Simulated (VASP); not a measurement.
TaTe:

```
Ta Te
1.0
     3.61695    0.00000    0.00000
     0.00000    3.61695    0.00000
     0.00000    0.00000    3.61695
Ta Te
1 1
Direct
  0.00000 0.00000 0.00000
  0.50000 0.50000 0.50000
```

Base run:

- Program: VASP 6.6.1
- Functional: PBE
- Potentials or basis: VASP PAW PBE potentials, release 64 (Ta_pv, Te)
- Cutoff: 500 eV
- k mesh: 7 × 7 × 7
- Occupations: gaussian, width 0.027 eV
- Spin: no spin polarisation

Its results: band gap on the k mesh zero (an odd number of electrons rules out a gap without spin polarisation); pressure -16.6 GPa.

**Question.** The run is repeated on the same cell with these changes: functional from PBE to RPBE; occupations from gaussian, width 0.027 eV to fermi-dirac, width 0.05 eV. What comes out?

**Answer.** Band gap on the k mesh zero (an odd number of electrons rules out a gap without spin polarisation); pressure -14.7 GPa.

Caveats: the cell stands under tension; spin-orbit coupling is left out, which moves the levels of the heavy elements; an odd number of electrons without spin polarisation forces a metal; a magnetic or distorted state may lie lower; the PAW data sets were made with another functional, which shifts forces and pressure a little (at least some runs).

Wall-clock times with 2 atoms in the input: RPBE single point, 8.1 s on one MPI rank of Intel Xeon 8481C; PBE single point, 16 s on one MPI rank of Intel Xeon (Emerald Rapids). Launch command: `mpirun -np 1 vasp_std > vasp.out`. Each time covers all that its run computed. The hosts were shared with other jobs.
